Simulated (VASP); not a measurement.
Write the native input for VASP 6.6.1 that does the following.

| Quantity | Value |
| --- | --- |
| Task | relaxation of the atoms |
| Functional | PBE |
| Dispersion | D3(BJ) |
| Potentials or basis | VASP PAW PBE potentials, release 64 (Si) |
| Cutoff | 520 eV |
| k mesh | 15 × 15 × 1 |
| Occupations | gaussian, width 0.1 eV |
| Spin | no spin polarisation |
| Dipole correction | yes |
| Further INCAR settings | ALGO = Normal; EDIFF = 1e-06; IBRION = 2; EDIFFG = -0.01; NSW = 60 |

The structure of Si lies in POSCAR:

```
Si
1.0
    4.1165065258      0.0000000000      0.0000000000
   -2.0582532629      3.5649992262      0.0000000000
    0.0000000000      0.0000000000     28.0000000000
Si
2
Direct
    0.3333333333      0.6666666667      0.5084347959
    0.6666666667      0.3333333333      0.4915652041
```

This cell differs from its parent crystal: biaxial strain +0.070.

These files were run (other wordings do the same):

INCAR

```
SYSTEM = Si
ALGO = Normal ; DIPOL = 0.5 0.5 0.500
EDIFF = 1E-6 ; EDIFFG = -0.01
ENCUT = 520 ; GGA = PE
IBRION = 2 ; IDIPOL = 3
ISIF = 2 ; ISMEAR = 0
IVDW = 12 ; LASPH = .TRUE.
LCHARG = .FALSE. ; LDIPOL = .TRUE.
LREAL = .FALSE. ; LWAVE = .FALSE.
NELM = 100 ; NSW = 60
PREC = Accurate ; SIGMA = 0.1
```

KPOINTS

```
k-points
0
G
  15 15 1
  0 0 0
```

Potentials or basis: VASP PAW PBE potentials, release 64 (Si).

The run is started by

```console
$ cat potpaw_PBE.64/Si/POTCAR > POTCAR
$ mpirun -np 1 vasp_std > vasp.out
```

It gave:

```yaml
Energy_gained_by_relaxing: 7.6 meV/atom
Ionic_steps: 6
Largest_force_after_relaxing: 0.004 eV/Å
Band_gap_on_the_k_mesh: zero (filled and empty bands touch)
Dispersion_energy_per_atom: -0.165 eV
```

Caveat: the cell differs from its parent crystal (biaxial strain +0.070).

Wall time 14 min on 1 thread of Intel Xeon 8259CL (shared host), peak memory 0.56 GiB.
